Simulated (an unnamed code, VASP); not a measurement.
# Li: VASP beside the unnamed code

The input INCAR:

```
SYSTEM = Li
  PREC = Accurate
  ENCUT = 600
  EDIFF = 1E-6
  ISMEAR = 0
  SIGMA = 0.1
  LREAL = .FALSE.
  LASPH = .TRUE.
  NELM = 100
  ALGO = Normal
  ISIF = 3
  LWAVE = .FALSE.
  LCHARG = .FALSE.
  GGA = PE
  IBRION = 2
  NSW = 90
  EDIFFG = -0.04
```

KPOINTS

```
Automatic mesh
0
G
  6 6 2
  0 0 0
```

POSCAR

```
Li
1.0
    3.1300662536     -1.8666576931      0.0000000000
    3.1300662536      1.8666576931      0.0000000000
   -1.7468273748      0.0000000000      8.0999171588
Li
4
Direct
    0.9680000000      0.6020000000      0.0997000000
    0.3980000000      0.0320000000      0.4003000000
    0.0320000000      0.3980000000      0.9003000000
    0.6020000000      0.9680000000      0.5997000000
```

Input for the unnamed code:

```yaml
crystal:
  lattice:
    - [3.1300662536, -1.8666576931, 0.0]
    - [3.1300662536, 1.8666576931, 0.0]
    - [-1.7468273748, 0.0, 8.0999171588]
  atoms:
    - { symbol: Li, position: [0.968, 0.602, 0.0997] }
    - { symbol: Li, position: [0.398, 0.032, 0.4003] }
    - { symbol: Li, position: [0.032, 0.398, 0.9003] }
    - { symbol: Li, position: [0.602, 0.968, 0.5997] }
basis:
  ecutwfc: 420
kpoints:
  mp_grid: { grid: [6, 6, 2] }
hamiltonian:
  xc: pbe
scf:
  occupations: { method: gaussian, width: 0.1 }
  lower_state_search: "off"
output:
  forces: true
  stress: true
  eigenvalues: true
relax:
  adjacent_minimum: "off"
  f_tol: 0.04
  max_steps: 70
  cell: { stress_tol: 0.4 }
```

Alike in both runs: task relaxation of cell and atoms; functional PBE; k mesh 6 × 6 × 2; occupations gaussian, width 0.1 eV; no spin polarisation.

|  | VASP | unnamed code |
| --- | --- | --- |
| version | VASP 6.6.1 | unnamed code |
| potentials or method | VASP PAW PBE potentials, release 64 (Li_sv), cutoff 600 eV | scalar-relativistic, plane waves, PAW |
| valence electrons in the cell | 12 | 12 |

VASP gave:

| Quantity | Value |
| --- | --- |
| gap on the k mesh at the Fermi level, each at its own relaxed structure (eV) | none |
| relaxed volume (Å³/atom) | 19.83 |
| relaxed cell length with the largest relative difference (Å) | 9.641 |

Q: Estimate the unnamed code's values.

A: gap on the k mesh at the Fermi level, each at its own relaxed structure (eV): none; relaxed volume (Å³/atom): 20.20; relaxed cell length with the largest relative difference (Å): 9.806.

A gap of «none» marks a metal or a gap that the smearing closes.

The k mesh is coarse, so the values compare programs but aren't converged. Noted on VASP's run: the cutoff is short for stress, so the pressure is rough; the volume moved by over 15 %.
